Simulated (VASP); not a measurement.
Runs of VASP 6.6.1 on KBr. The structure is cubic, space group F-43m (No. 216). Conventional cell: a = 7.377 Å, b = 7.377 Å, c = 7.377 Å, α = 90.00°, β = 90.00°, γ = 90.00°. Within 4.2 Å of K (site symmetry -43m) lie 4 Br at 3.19 Å. Within 4.2 Å of Br (site symmetry -43m) lie 4 K at 3.19 Å. 

```csv
level,k mesh,cutoff (eV),grid for exact exchange (PRECFOCK),share of exact exchange,screening parameter,gap on the mesh (eV),pressure (GPa)
PBE+D4,4 × 4 × 4,500,-,-,-,4.28,(a)
HSE06,4 × 4 × 4,400,Normal,0.25,0.2079 1/Å,5.39,0.2
PBE,3 × 3 × 3,500,-,-,-,4.28,0.3
PBE,4 × 4 × 4,500,-,-,-,4.28,0.3
```

Alike in all rows: task single point; potentials or basis VASP PAW PBE potentials, release 64 (K_sv, Br); no spin polarisation; cell as given; smearing gaussian 0.01 eV.

Q: Fill in the values left out.

A: (a) -0.1.

Caveats: some runs use coarse meshes; the structure was generated, so it needn't be the stable form of KBr; the PAW data sets were made with another functional, which shifts forces and pressure a little (at least some runs); an odd mesh through Γ misses points on the zone boundary, where band edges can lie (at least some runs).

A k mesh can miss the band edges, and the runs leave out spin-orbit coupling on Br.

Wall time of the runs with 2 atoms in the input: PBE+D4 single point, 15 s; PBE single point (2 runs), 8.6 to 32 s each; HSE06 single point, 7.1 min. They ran on one MPI rank of AMD EPYC 9R45 (Zen 5). Launch command: `mpirun -np 1 vasp_std > vasp.out`. This isn't a like-for-like benchmark. The hosts were shared with other jobs, which can slow a run.
